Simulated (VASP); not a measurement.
# Re (P6_3/mmc) in VASP: a series of runs

The runs below take Re through single point, relaxation of cell and atoms, with LDA.

Program: VASP 6.6.1. These are calculated values, not measurements. Logs are shortened: lines on timing, memory, paths and dates and some standing lists are left out, and cuts for length are marked.

## (1) The cell of the first run

It takes space group P6_3/mmc (No. 194, hexagonal). The conventional cell has a = 2.723 Å, b = 2.723 Å, c = 4.391 Å, α = 90.00°, β = 90.00°, γ = 120.00°. Re (site symmetry -6m2) has 12 Re at 2.70 to 2.72 Å within 3.6 Å.

## (2) Single point, LDA

The input, INCAR:

```
SYSTEM = Re
ALGO = Normal ; EDIFF = 1E-6
ENCUT = 560 ; GGA_COMPAT = .FALSE.
ISIF = 2 ; ISMEAR = -1
LASPH = .TRUE. ; LCHARG = .TRUE.
LELF = .TRUE. ; LREAL = .FALSE.
LVHAR = .TRUE. ; LWAVE = .FALSE.
NBANDS = 22 ; NELM = 120
PREC = Accurate ; SIGMA = 0.08
```

The input, KPOINTS:

```
k-points
0
G
  20 20 12
  0 0 0
```

The input, POSCAR:

```
Re
1.0
    2.7229246382      0.0000000000      0.0000000000
   -1.3614623191      2.3581219093      0.0000000000
    0.0000000000      0.0000000000      4.3907573671
Re
2
Direct
    0.3333333333      0.6666666667      0.2500000000
    0.6666666667      0.3333333333      0.7500000000
```

Potentials or basis: VASP PAW LDA potentials, release 64 (Re_sv_GW).

Run with:

```bash
> cat potpaw_LDA.64/Re_sv_GW/POTCAR > POTCAR
> mpirun -np 1 vasp_std > vasp.out
```

OUTCAR:

```text
SYSTEM = Re
   EDIFF = 1E-6
   ENCUT = 560
   ISIF = 2
   ISMEAR = -1
   LASPH = .TRUE.
   LREAL = .FALSE.
   NELM = 120
   PREC = Accurate

 ion  position               nearest neighbor table
   1  0.333  0.667  0.250-   2 2.70   2 2.70   2 2.70   2 2.70   2 2.70   2 2.70
   2  0.667  0.333  0.750-   1 2.70   1 2.70   1 2.70   1 2.70   1 2.70   1 2.70

  LATTYP: Found a hexagonal cell.
 ALAT       =     2.7229246382
 C/A-ratio  =     1.6125151998

  Lattice vectors:

 A1 = (   2.7229246382,   0.0000000000,   0.0000000000)
 A2 = (  -1.3614623191,   2.3581219093,   0.0000000000)
 A3 = (   0.0000000000,   0.0000000000,   4.3907573671)

Analysis of symmetry for initial positions (statically):
=====================================================================
 Subroutine PRICEL returns:
 Original cell was already a primitive cell.

 Routine SETGRP: Setting up the symmetry group for a
 hexagonal supercell.

 Subroutine GETGRP returns: Found 24 space group operations
 (whereof 12 operations were pure point group operations)
 out of a pool of 24 trial point group operations.

The static configuration has the point symmetry D_3d.
 The point group associated with its full space group is D_6h.

Analysis of symmetry for dynamics (positions and initial velocities):
=====================================================================
 Subroutine PRICEL returns:
 Original cell was already a primitive cell.

 Routine SETGRP: Setting up the symmetry group for a
 hexagonal supercell.

 Subroutine GETGRP returns: Found 24 space group operations
 (whereof 12 operations were pure point group operations)
 out of a pool of 24 trial point group operations.

The dynamic configuration has the point symmetry D_3d.
 The point group associated with its full space group is D_6h.

 Subroutine INISYM returns: Found 24 space group operations
 (whereof 12 operations are pure point group operations),
 and found     1 'primitive' translations

----------------------------------------------------------------------------------------

                                     Primitive cell

  volume of cell :      28.1930

  direct lattice vectors                    reciprocal lattice vectors
     2.722924638  0.000000000  0.000000000     0.367252177  0.212033143  0.000000000
    -1.361462319  2.358121909  0.000000000     0.000000000  0.424066286  0.000000000
     0.000000000  0.000000000  4.390757367     0.000000000  0.000000000  0.227751141

  length of vectors
     2.722924638  2.722924638  4.390757367     0.424066286  0.424066286  0.227751141

  position of ions in fractional coordinates (direct lattice)
     0.333333333  0.666666667  0.250000000
     0.666666667  0.333333333  0.750000000

  ion indices of the primitive-cell ions
   primitive index   ion index
                 1           1
                 2           2

----------------------------------------------------------------------------------------

 KPOINTS: k-points

Automatic generation of k-mesh.
 Grid dimensions read from file:
 generate k-points for:   20   20   12

 Generating k-lattice:

  Cartesian coordinates                     Fractional coordinates (reciprocal lattice)
     0.018362609  0.010601657  0.000000000     0.050000000  0.000000000  0.000000000
     0.000000000  0.021203314  0.000000000     0.000000000  0.050000000  0.000000000
     0.000000000  0.000000000  0.018979262     0.000000000  0.000000000  0.083333333

  Length of vectors
     0.021203314  0.021203314  0.018979262

  Shift w.r.t. Gamma in fractional coordinates (k-lattice)
     0.000000000  0.000000000  0.000000000

 Subroutine IBZKPT returns following result:
 ===========================================

 Found    308 irreducible k-points:

 Following reciprocal coordinates:
            Coordinates               Weight
  0.000000  0.000000  0.000000      1.000000
  0.050000  0.000000  0.000000      6.000000
  0.100000  0.000000  0.000000      6.000000
  0.150000  0.000000  0.000000      6.000000
  0.200000  0.000000  0.000000      6.000000
  0.250000  0.000000  0.000000      6.000000
[... 16 lines left out ...]
  0.200000  0.100000  0.000000     12.000000
  0.250000  0.100000  0.000000     12.000000
 [... further k-points ...]
   k-points           NKPTS =    308   k-points in BZ     NKDIM =    308   number of bands    NBANDS=     22
   number of dos      NEDOS =    301   number of ions     NIONS =      2
   total plane-waves  NPLWV =  20736
   dimension x,y,z NGX =    24 NGY =   24 NGZ =   36
   dimension x,y,z NGXF=    48 NGYF=   48 NGZF=   72
   ions per type =               2
   NGX,Y,Z   is equivalent  to a cutoff of  14.65, 14.65, 13.63 a.u.
   NGXF,Y,Z  is equivalent  to a cutoff of  29.31, 29.31, 27.26 a.u.
 SYSTEM =  Re
   PREC   = accura    normal or accurate (medium, high low for compatibility)
   ISTART =      0    job   : 0-new  1-cont  2-samecut
   ICHARG =      2    charge: 1-file 2-atom 10-const
   ISPIN  =      1    spin polarized calculation?
   LNONCOLLINEAR =      F non collinear calculations
   LSORBIT =      F    spin-orbit coupling
   LASPH  =      T    aspherical Exc in radial PAW
   ENCUT  =  560.0 eV  41.16 Ry    6.42 a.u.   5.25  5.25  8.47*2*pi/ulx,y,z
   NELM   =    120;   NELMIN=  2; NELMDL= -5     # of ELM steps
   EDIFF  = 0.1E-05   stopping-criterion for ELM
   LREAL  =      F    real-space projection
   EDIFFG = 0.1E-04   stopping-criterion for IOM
   NSW    =      0    number of steps for IOM
   IBRION =     -1    ionic relax: 0-MD 1-quasi-New 2-CG
   NFREE  =      0    steps in history (QN), initial steepest desc. (CG)
   ISIF   =      2    stress and relaxation
   ISYM   =      2    0-nonsym 1-usesym 2-fastsym
   POTIM  = 0.5000    time-step for ionic-motion
   TEBEG  =    0.0;   TEEND  =   0.0 temperature during run
   PSTRESS=    0.0 pullay stress
   NELECT =      30.0000    total number of electrons
   NUPDOWN=      -1.0000    fix difference up-down
   EMIN   =  10.00;   EMAX   =-10.00  energy-range for DOS
   EFERMI =   0.00;   METHOD = LEGACY
   ISMEAR =    -1;   SIGMA  =   0.08  broadening in eV -4-tet -1-fermi 0-gaus
   EFERMI_NEDOS =   21; number of points for ismear=-14 and -15
   IALGO  =     38    algorithm
   IMIX   =      4    mixing-type and parameters
     AMIX     =   0.40;   BMIX     =  1.00
     AMIX_MAG =   1.60;   BMIX_MAG =  1.00
  volume/ion in A,a.u.               =      14.10        95.13
  Fermi-wavevector in a.u.,A,eV,Ry     =   1.671353  3.158399 38.006791  2.793420
  Thomas-Fermi vector in A             =   2.756690
   LORBIT       =      0    0 simple, 1 ext, 2 COOP (PROOUT), +10 PAW based schemes
   GGA     = CA    functional components
   LHFCALC =     F    Hartree Fock is set to
   AEXX    =    0.0000 exact exchange contribution
   IVDW    =     0    specifies the selected vdW correction
   LEPSILON=     F    determine dielectric tensor
   LRPA    =     F    only Hartree local field effects (RPA)
 non-spin polarized calculation
  energy-cutoff  :      560.00
  volume of cell :       28.19
 maximum number of plane-waves:       861
 NGX is ok and might be reduce to    24

 number of electron      30.0000000 magnetization

 Free energy of the ion-electron system (eV)
  ---------------------------------------------------
  ext. energy  EPLUGINS =         0.00000000
  ---------------------------------------------------
  free energy    TOTEN  =       -30.76048227 eV

  energy without entropy =      -30.72785822  energy(sigma->0) =      -30.74417025

 E-fermi :  13.5315     XC(G=0): -14.6768

 val. band max:       13.5248448704   @ k =   0.3000   0.3000   0.5000
 cond. band min:      13.5388050683   @ k =   0.0500   0.0500   0.0833
 fundamental gap:      0.0139601979
 Fermi energy:        13.5315231393

 k-point     1 :       0.0000    0.0000    0.0000
  band No.  band energies     occupation
      1     -65.8910      2.00000
      2     -65.7377      2.00000
      3     -28.7235      2.00000
      4     -27.4880      2.00000
      5     -27.4880      2.00000
      6     -27.2826      2.00000
[... 14 lines left out ...]
     21      24.0803      0.00000
     22      27.0710      0.00000

 k-point     2 :       0.0500    0.0000    0.0000
  band No.  band energies     occupation
      1     -65.8880      2.00000
      2     -65.7362      2.00000
      3     -28.7122      2.00000
      4     -27.5145      2.00000
      5     -27.4965      2.00000
      6     -27.3106      2.00000
[... 14 lines left out ...]
     21      24.0900      0.00000
     22      27.3196      0.00000

 k-point     3 :       0.1000    0.0000    0.0000
  band No.  band energies     occupation
      1     -65.8789      2.00000
      2     -65.7322      2.00000
      3     -28.6790      2.00000
      4     -27.5917      2.00000
      5     -27.5212      2.00000
      6     -27.3900      2.00000
[... 14 lines left out ...]
     21      24.0845      0.00000
     22      28.0261      0.00000

 k-point     4 :       0.1500    0.0000    0.0000
  band No.  band energies     occupation
      1     -65.8650      2.00000
      2     -65.7263      2.00000
      3     -28.6256      2.00000
      4     -27.7117      2.00000
      5     -27.5588      2.00000
      6     -27.5125      2.00000
[... 14 lines left out ...]
     21      23.9984      0.00000
     22      29.0542      0.00000

 k-point     5 :       0.2000    0.0000    0.0000
  band No.  band energies     occupation
      1     -65.8468      2.00000
      2     -65.7190      2.00000
      3     -28.5545      2.00000
      4     -27.8617      2.00000
      5     -27.6621      2.00000
      6     -27.6046      2.00000
[... 417 lines left out ...]
 k-point    22 :       0.1500    0.1000    0.0000
  band No.  band energies     occupation
      1     -65.8396      2.00000
      2     -65.7161      2.00000
      3     -28.5249      2.00000
      4     -27.8793      2.00000
      5     -27.7815      2.00000
      6     -27.5737      2.00000
[... 14 lines left out ...]
     21      23.7302      0.00000
     22      30.0802      0.00000

 k-point    23 :       0.2000    0.1000    0.0000
  band No.  band energies     occupation
      1     -65.8195      2.00000
      2     -65.7092      2.00000
      3     -28.4416      2.00000
      4     -28.0284      2.00000
      5     -27.9073      2.00000
      6     -27.6453      2.00000
[... 14 lines left out ...]
     21      23.4915      0.00000
     22      29.0800      0.00000

 k-point    24 :       0.2500    0.1000    0.0000
  band No.  band energies     occupation
      1     -65.7984      2.00000
      2     -65.7033      2.00000
      3     -28.3491      2.00000
      4     -28.1815      2.00000
      5     -28.0264      2.00000
      6     -27.7155      2.00000
[... 14 lines left out ...]
     21      24.4096      0.00000
     22      27.4071      0.00000

 [... further k-points ...]

------------------------ aborting loop because EDIFF is reached ----------------------------------------

  FORCE on cell =-STRESS in cart. coord.  units (eV):
  Direction    XX          YY          ZZ          XY          YZ          ZX
  --------------------------------------------------------------------------------------
  -------------------------------------------------------------------------------------
  Total        1.2419344      1.2419344      1.2251815      0.0000000      0.0000000      0.0000000
  in kB       70.5777707     70.5777707     69.6257202      0.0000000      0.0000000      0.0000000
  external PRESSURE =      70.2604205 kB  Pullay stress =       0.0000000 kB

 VOLUME and BASIS-vectors are now :
 -----------------------------------------------------------------------------
  energy-cutoff  :      560.00
  volume of cell :       28.19
      direct lattice vectors                 reciprocal lattice vectors
     2.722924638  0.000000000  0.000000000     0.367252177  0.212033143  0.000000000
    -1.361462319  2.358121909  0.000000000     0.000000000  0.424066286  0.000000000
     0.000000000  0.000000000  4.390757367     0.000000000  0.000000000  0.227751141

 POSITION                                       TOTAL-FORCE (eV/Angst)
 -----------------------------------------------------------------------------------
     -0.00000      1.57208      1.09769         0.000000      0.000000      0.000000
      1.36146      0.78604      3.29307        -0.000000     -0.000000      0.000000
 -----------------------------------------------------------------------------------
    total drift:                               -0.000000      0.000000     -0.000000

  FREE ENERGIE OF THE ION-ELECTRON SYSTEM (eV)
  ---------------------------------------------------
  free  energy   TOTEN  =       -30.7604822746 eV

  energy  without entropy=      -30.7278582221  energy(sigma->0) =      -30.74417025
```

Run time: 3.9 min. Hardware: 1 thread of AMD EPYC 7R43 (Zen 3), shared host; peak memory 0.26 GiB.

What came out:

| Property | Result |
| --- | --- |
| Free energy | -30.7605 eV |
| Pressure | 7.0 GPa |
| Band gap on the k mesh | zero (bands 15 and 16 overlap by 3.74 eV) |

Levels at points of the mesh, in eV from the Fermi level:
```tsv
k point	band 11	band 12	band 13	band 14	band 15	band 16	band 17	band 18	band 19	band 20
(0.00, 0.00, 0.00)	-1.72	-1.72	-1.69	-0.82	-0.82	0.15	0.15	0.88	3.54	3.54
(0.50, 0.00, 0.00)	-5.54	-2.10	-1.65	-1.40	-0.60	4.21	4.68	4.80	6.49	7.52
(0.00, 0.00, 0.50)	-2.47	-2.47	-1.85	-1.85	-1.85	-1.85	2.70	2.70	2.70	2.70
(0.50, 0.00, 0.50)	-4.34	-4.34	0.38	0.38	1.11	1.11	4.55	4.55	5.10	5.10
```

Caveat: the cell stands under pressure; spin-orbit coupling is left out, which moves the levels of the heavy elements.

## (3) Relaxation of cell and atoms, LDA

This run uses another cell than the first one, of 14.71 Å³/atom.

The input, INCAR:

```
PREC = Accurate ; ENCUT = 600
EDIFF = 1E-7 ; ISMEAR = -1
SIGMA = 0.08 ; LREAL = False
LASPH = True ; NELM = 120
ALGO = Normal ; ISIF = 3
LWAVE = False ; LCHARG = False
GGA = CA ; IBRION = 2
NSW = 100 ; EDIFFG = -0.002
GGA_COMPAT = False ; NELMIN = 4
```

The input, KPOINTS:

```
Automatic mesh
0
Gamma
  20 20 12
```

The input, POSCAR:

```
Re
1.0
    2.7608000000      0.0000000000      0.0000000000
   -1.3804000000      2.3909229348      0.0000000000
    0.0000000000      0.0000000000      4.4582000000
Re
2
Direct
    0.3333333333      0.6666666667      0.2500000000
    0.6666666667      0.3333333333      0.7500000000
```

Potentials or basis: VASP PAW LDA potentials, release 64 (Re).

Run with:

```bash
> cat potpaw_LDA.64/Re/POTCAR > POTCAR
> mpirun -np 1 vasp_std > vasp.out
```

Run time: 3.7 min. Hardware: 1 thread of AMD EPYC 9R45 (Zen 5), shared host; peak memory 0.23 GiB.

It converged, with:

* Free energy: -27.5480 eV
* Relaxed volume: 14.39 Å³/atom
* Relaxed cell: a = 2.742 Å, b = 2.742 Å, c = 4.420 Å, α = 90.00°, β = 90.00°, γ = 120.00°
* Space group after relaxing (to 0.1 Å): P6_3/mmc (No. 194)
* Energy gained by relaxing: 9.0 meV/atom
* Ionic steps: 10
* Pressure after relaxing: 0.0 GPa
* Band gap on the k mesh: zero (bands 7 and 8 overlap by 3.61 eV)

The path:
```
step  energy change (eV)  largest force (eV/Å)  pressure (GPa)  volume (Å³)
   1              0.0000                0.0000           -8.69        29.43
   2              0.3484                0.0000           48.67        26.16
   3             -0.0179                0.0000           -0.41        28.81
   4             -0.0179                0.0000           -0.05        28.79
   5             -0.0179                0.0000            0.14        28.77
   6             -0.0179                0.0000           -0.48        28.82
   7             -0.0179                0.0000           -0.13        28.79
   8             -0.0179                0.0000           -0.11        28.79
   9             -0.0179                0.0000            0.24        28.77
  10             -0.0179                0.0000            0.01        28.78
```

Final structure:
```yaml
crystal:
  lattice:
    - [2.74224, 0.00000, 0.00000]
    - [-1.37112, 2.37485, 0.00000]
    - [0.00000, 0.00000, 4.41973]
  atoms:
    - { symbol: Re, position: [0.33333, 0.66667, 0.25000] }
    - { symbol: Re, position: [0.66667, 0.33333, 0.75000] }
```

Levels at points of the mesh, in eV from the Fermi level:
| k point | band 3 | band 4 | band 5 | band 6 | band 7 | band 8 | band 9 | band 10 | band 11 |
| --- | --- | --- | --- | --- | --- | --- | --- | --- | --- |
| (0.00, 0.00, 0.00) | -1.66 | -1.66 | -1.63 | -0.79 | -0.79 | 0.15 | 0.15 | 0.82 | 3.45 |
| (0.50, 0.00, 0.00) | -5.40 | -2.05 | -1.67 | -1.38 | -0.60 | 4.07 | 4.52 | 4.64 | 6.28 |
| (0.00, 0.00, 0.50) | -2.42 | -2.42 | -1.80 | -1.80 | -1.80 | -1.80 | 2.62 | 2.62 | 2.62 |
| (0.50, 0.00, 0.50) | -4.22 | -4.22 | 0.38 | 0.38 | 1.06 | 1.06 | 4.40 | 4.40 | 4.96 |

Caveat: spin-orbit coupling is left out, which moves the levels of the heavy elements.

(Continued in part 2 of 2.)
